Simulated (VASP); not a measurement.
# Si (Fd-3m) in VASP: single point with PBEsol

Aim: the single point of Si with PBEsol.

Everything below comes from runs of VASP 6.6.1. Logs are shortened: lines on timing, memory, paths and dates and some standing lists are left out, and cuts for length are marked.

### Step 1. The cell of the first run

The structure is cubic, space group Fd-3m (No. 227). The conventional cell has a = 5.434 Å, b = 5.434 Å, c = 5.434 Å, α = 90.00°, β = 90.00°, γ = 90.00°. Si (site symmetry -43m) has 4 Si at 2.35 Å within 3.1 Å.

### Step 2. Single point, PBEsol

INCAR

```
ALGO = Normal ; EDIFF = 1E-6
ENCUT = 520 ; GGA = PS
ISIF = 2 ; ISMEAR = -1
LASPH = T ; LCHARG = T
LELF = T ; LREAL = F
LVHAR = T ; LWAVE = F
NBANDS = 16 ; NELM = 60
PREC = Accurate ; SIGMA = 0.02
```

KPOINTS

```
k-points
0
Gamma
  7 7 5
```

POSCAR

```
Si
1.0
    2.7169994272      2.7169994272      0.0000000000
   -2.7169994272      2.7169994272      0.0000000000
    0.0000000000      0.0000000000      5.4339988544
Si
4
Direct
    0.2500000000      0.5000000000      0.3750000000
    0.7500000000      0.0000000000      0.8750000000
    0.2500000000      0.0000000000      0.1250000000
    0.7500000000      0.5000000000      0.6250000000
```

Potentials or basis: VASP PAW PBE potentials, release 64 (Si).

Started as:

```bash
$ cat potpaw_PBE.64/Si/POTCAR > POTCAR
$ mpirun -np 1 vasp_std > vasp.out
```

OUTCAR:

```text
EDIFF = 1E-6
   ENCUT = 520
   GGA = PS
   ISIF = 2
   ISMEAR = -1
   LASPH = T
   LREAL = F
   NELM = 60
   PREC = Accurate

 ion  position               nearest neighbor table
   1  0.250  0.500  0.375-   3 2.35   4 2.35   3 2.35   4 2.35
   2  0.750  0.000  0.875-   3 2.35   4 2.35   4 2.35   3 2.35
   3  0.250  0.000  0.125-   1 2.35   2 2.35   1 2.35   2 2.35
   4  0.750  0.500  0.625-   1 2.35   2 2.35   2 2.35   1 2.35

  LATTYP: Found a simple tetragonal cell.
 ALAT       =     3.8424174389
 C/A-ratio  =     1.4142135624

  Lattice vectors:

 A1 = (   2.7169994272,   2.7169994272,   0.0000000000)
 A2 = (  -2.7169994272,   2.7169994272,   0.0000000000)
 A3 = (   0.0000000000,   0.0000000000,   5.4339988544)

Analysis of symmetry for initial positions (statically):
=====================================================================
 Subroutine PRICEL returns following result:

  LATTYP: Found a face centered cubic cell.
 ALAT       =     5.4339988544

  Lattice vectors:

 A1 = (   0.0000000000,  -2.7169994272,  -2.7169994272)
 A2 = (   2.7169994272,   0.0000000000,  -2.7169994272)
 A3 = (   2.7169994272,  -2.7169994272,  -0.0000000000)

   2 primitive cells build up your supercell.

 Routine SETGRP: Setting up the symmetry group for a
 simple tetragonal supercell.

 Subroutine GETGRP returns: Found 16 space group operations
 (whereof  4 operations were pure point group operations)
 out of a pool of 16 trial point group operations.

The static configuration has the point symmetry C_2h.
 The point group associated with its full space group is D_4h.

Analysis of symmetry for dynamics (positions and initial velocities):
=====================================================================
 Subroutine PRICEL returns following result:

  LATTYP: Found a face centered cubic cell.
 ALAT       =     5.4339988544

  Lattice vectors:

 A1 = (   0.0000000000,  -2.7169994272,  -2.7169994272)
 A2 = (   2.7169994272,   0.0000000000,  -2.7169994272)
 A3 = (   2.7169994272,  -2.7169994272,  -0.0000000000)

   2 primitive cells build up your supercell.

 Routine SETGRP: Setting up the symmetry group for a
 simple tetragonal supercell.

 Subroutine GETGRP returns: Found 16 space group operations
 (whereof  4 operations were pure point group operations)
 out of a pool of 16 trial point group operations.

The dynamic configuration has the point symmetry C_2h.
 The point group associated with its full space group is D_4h.

 Subroutine INISYM returns: Found 16 space group operations
 (whereof  4 operations are pure point group operations),
 and found     2 'primitive' translations

----------------------------------------------------------------------------------------

                                     Primitive cell

  volume of cell :      40.1142

  direct lattice vectors                    reciprocal lattice vectors
     0.000000000 -2.716999427 -2.716999427    -0.184026539 -0.184026539 -0.184026539
     2.716999427  0.000000000 -2.716999427     0.184026539  0.184026539 -0.184026539
     2.716999427 -2.716999427 -0.000000000     0.184026539 -0.184026539  0.184026539

  length of vectors
     3.842417439  3.842417439  3.842417439     0.318743315  0.318743315  0.318743315

  position of ions in fractional coordinates (direct lattice)
     0.375000000  0.875000000  0.875000000
     0.625000000  0.125000000  0.125000000

  ion indices of the primitive-cell ions
   primitive index   ion index
                 1           1
                 2           3

----------------------------------------------------------------------------------------

 KPOINTS: k-points

Automatic generation of k-mesh.
 Grid dimensions read from file:
 generate k-points for:    7    7    5

 Generating k-lattice:

  Cartesian coordinates                     Fractional coordinates (reciprocal lattice)
     0.026289506  0.026289506  0.000000000     0.142857143  0.000000000  0.000000000
    -0.026289506  0.026289506  0.000000000     0.000000000  0.142857143  0.000000000
     0.000000000  0.000000000  0.036805308     0.000000000  0.000000000  0.200000000

  Length of vectors
     0.037178975  0.037178975  0.036805308

  Shift w.r.t. Gamma in fractional coordinates (k-lattice)
     0.000000000  0.000000000  0.000000000

 Subroutine IBZKPT returns following result:
 ===========================================

 Found     30 irreducible k-points:

 Following reciprocal coordinates:
            Coordinates               Weight
  0.000000  0.000000  0.000000      1.000000
  0.142857  0.000000  0.000000      4.000000
  0.285714  0.000000  0.000000      4.000000
  0.428571  0.000000  0.000000      4.000000
  0.142857  0.142857  0.000000      4.000000
  0.285714  0.142857  0.000000      8.000000
[... 16 lines left out ...]
  0.285714  0.000000  0.400000      8.000000
  0.428571  0.000000  0.400000      8.000000
 [... further k-points ...]
   k-points           NKPTS =     30   k-points in BZ     NKDIM =     30   number of bands    NBANDS=     16
   number of dos      NEDOS =    301   number of ions     NIONS =      4
   total plane-waves  NPLWV =  36000
   dimension x,y,z NGX =    30 NGY =   30 NGZ =   40
   dimension x,y,z NGXF=    60 NGYF=   60 NGZF=   80
   ions per type =               4
   NGX,Y,Z   is equivalent  to a cutoff of  12.98, 12.98, 12.24 a.u.
   NGXF,Y,Z  is equivalent  to a cutoff of  25.96, 25.96, 24.47 a.u.
 SYSTEM =  unknown system
   PREC   = accura    normal or accurate (medium, high low for compatibility)
   ISTART =      0    job   : 0-new  1-cont  2-samecut
   ICHARG =      2    charge: 1-file 2-atom 10-const
   ISPIN  =      1    spin polarized calculation?
   LNONCOLLINEAR =      F non collinear calculations
   LSORBIT =      F    spin-orbit coupling
   LASPH  =      T    aspherical Exc in radial PAW
   ENCUT  =  520.0 eV  38.22 Ry    6.18 a.u.   7.14  7.14 10.10*2*pi/ulx,y,z
   NELM   =     60;   NELMIN=  2; NELMDL= -5     # of ELM steps
   EDIFF  = 0.1E-05   stopping-criterion for ELM
   LREAL  =      F    real-space projection
   EDIFFG = 0.1E-04   stopping-criterion for IOM
   NSW    =      0    number of steps for IOM
   IBRION =     -1    ionic relax: 0-MD 1-quasi-New 2-CG
   NFREE  =      0    steps in history (QN), initial steepest desc. (CG)
   ISIF   =      2    stress and relaxation
   ISYM   =      2    0-nonsym 1-usesym 2-fastsym
   POTIM  = 0.5000    time-step for ionic-motion
   TEBEG  =    0.0;   TEEND  =   0.0 temperature during run
   PSTRESS=    0.0 pullay stress
   NELECT =      16.0000    total number of electrons
   NUPDOWN=      -1.0000    fix difference up-down
   EMIN   =  10.00;   EMAX   =-10.00  energy-range for DOS
   EFERMI =   0.00;   METHOD = LEGACY
   ISMEAR =    -1;   SIGMA  =   0.02  broadening in eV -4-tet -1-fermi 0-gaus
   EFERMI_NEDOS =   21; number of points for ismear=-14 and -15
   IALGO  =     38    algorithm
   IMIX   =      4    mixing-type and parameters
     AMIX     =   0.40;   BMIX     =  1.00
     AMIX_MAG =   1.60;   BMIX_MAG =  1.00
  volume/ion in A,a.u.               =      20.06       135.35
  Fermi-wavevector in a.u.,A,eV,Ry     =   0.956471  1.807469 12.447118  0.914837
  Thomas-Fermi vector in A             =   2.085402
   LORBIT       =      0    0 simple, 1 ext, 2 COOP (PROOUT), +10 PAW based schemes
   GGA     = PS    functional components
   LHFCALC =     F    Hartree Fock is set to
   AEXX    =    0.0000 exact exchange contribution
   IVDW    =     0    specifies the selected vdW correction
   LEPSILON=     F    determine dielectric tensor
   LRPA    =     F    only Hartree local field effects (RPA)
 non-spin polarized calculation
  energy-cutoff  :      520.00
  volume of cell :       80.23
 maximum number of plane-waves:      2173
 NGX is ok and might be reduce to    30

 number of electron      15.9999999 magnetization

 Free energy of the ion-electron system (eV)
  ---------------------------------------------------
  ext. energy  EPLUGINS =         0.00000000
  ---------------------------------------------------
  free energy    TOTEN  =       -22.97973849 eV

  energy without entropy =      -22.97973832  energy(sigma->0) =      -22.97973840

 E-fermi :   5.9969     XC(G=0):  -9.5462

 val. band max:        5.7727631535   @ k =   0.0000   0.0000   0.0000
 cond. band min:       6.2318228698   @ k =   0.4286   0.4286   0.0000
 fundamental gap:      0.4590597162
 Fermi energy:         5.9968874472

 k-point     1 :       0.0000    0.0000    0.0000
  band No.  band energies     occupation
      1      -6.2054      2.00000
      2      -2.0511      2.00000
      3      -2.0511      2.00000
      4       2.9030      2.00000
      5       2.9030      2.00000
      6       5.7724      1.99997
[... 8 lines left out ...]
     15      13.4594      0.00000
     16      13.4670      0.00000

 k-point     2 :       0.1429    0.0000    0.0000
  band No.  band energies     occupation
      1      -6.0270      2.00000
      2      -2.1437      2.00000
      3      -1.8583      2.00000
      4       2.0629      2.00000
      5       3.0460      2.00000
      6       4.4867      2.00000
[... 8 lines left out ...]
     15      12.7034      0.00000
     16      13.2944      0.00000

 k-point     3 :       0.2857    0.0000    0.0000
  band No.  band energies     occupation
      1      -5.5010      2.00000
      2      -2.6372      2.00000
      3      -1.2821      2.00000
      4       1.3248      2.00000
      5       2.6246      2.00000
      6       3.4588      2.00000
[... 8 lines left out ...]
     15      11.9033      0.00000
     16      12.7542      0.00000

 k-point     4 :       0.4286    0.0000    0.0000
  band No.  band energies     occupation
      1      -4.6635      2.00000
      2      -3.6159      2.00000
      3      -0.3300      2.00000
      4       0.9832      2.00000
      5       1.5726      2.00000
      6       2.4971      2.00000
[... 8 lines left out ...]
     15      11.4991      0.00000
     16      11.8690      0.00000
[... 324 lines left out ...]
 k-point    22 :       0.1429    0.0000    0.4000
  band No.  band energies     occupation
      1      -5.3400      2.00000
      2      -4.5011      2.00000
      3       0.8940      2.00000
      4       2.1817      2.00000
      5       3.1538      2.00000
      6       3.6497      2.00000
[... 8 lines left out ...]
     15      11.2942      0.00000
     16      11.6611      0.00000

 k-point    23 :       0.2857    0.0000    0.4000
  band No.  band energies     occupation
      1      -4.8577      2.00000
      2      -4.1028      2.00000
      3      -0.3075      2.00000
      4       0.5766      2.00000
      5       3.2934      2.00000
      6       3.9838      2.00000
[... 8 lines left out ...]
     15      11.3575      0.00000
     16      12.3760      0.00000

 k-point    24 :       0.4286    0.0000    0.4000
  band No.  band energies     occupation
      1      -4.1801      2.00000
      2      -3.7863      2.00000
      3      -1.1722      2.00000
      4      -0.7484      2.00000
      5       3.9228      2.00000
      6       4.3987      2.00000
[... 8 lines left out ...]
     15      13.3740      0.00000
     16      13.5806      0.00000

 [... further k-points ...]
[... 5 lines left out ...]
  --------------------------------------------------------------------------------------
  -------------------------------------------------------------------------------------
  Total        0.0714758      0.0714758      0.0080140      0.0000000     -0.0000000      0.0000000
  in kB        1.4273841      1.4273841      0.1600401      0.0000000     -0.0000000      0.0000000
  external PRESSURE =       1.0049361 kB  Pullay stress =       0.0000000 kB

 VOLUME and BASIS-vectors are now :
 -----------------------------------------------------------------------------
  energy-cutoff  :      520.00
  volume of cell :       80.23
      direct lattice vectors                 reciprocal lattice vectors
     2.716999427  2.716999427  0.000000000     0.184026539  0.184026539  0.000000000
    -2.716999427  2.716999427  0.000000000    -0.184026539  0.184026539  0.000000000
     0.000000000  0.000000000  5.433998854     0.000000000  0.000000000  0.184026539

 POSITION                                       TOTAL-FORCE (eV/Angst)
 -----------------------------------------------------------------------------------
     -0.67925      2.03775      2.03775         0.000000      0.000000     -0.000000
      2.03775      2.03775      4.75475        -0.000000      0.000000      0.000000
      0.67925      0.67925      0.67925         0.000000      0.000000     -0.000000
      0.67925      3.39625      3.39625        -0.000000     -0.000000      0.000000
 -----------------------------------------------------------------------------------
    total drift:                                0.000000     -0.000000      0.000000

  FREE ENERGIE OF THE ION-ELECTRON SYSTEM (eV)
  ---------------------------------------------------
  free  energy   TOTEN  =       -22.9797384885 eV

  energy  without entropy=      -22.9797383185  energy(sigma->0) =      -22.97973840
```

Wall time 23 s (1 thread of Intel Xeon Platinum 8488C (Sapphire Rapids), shared host); peak memory 0.18 GiB.

Results:

```yaml
Free_energy: -22.9797 eV
Pressure: 0.1 GPa
Band_gap_on_the_k_mesh: 0.46 eV
```

Caveat: the PAW data sets were made with another functional, which shifts forces and pressure a little; an odd mesh through Γ misses points on the zone boundary, where band edges can lie.
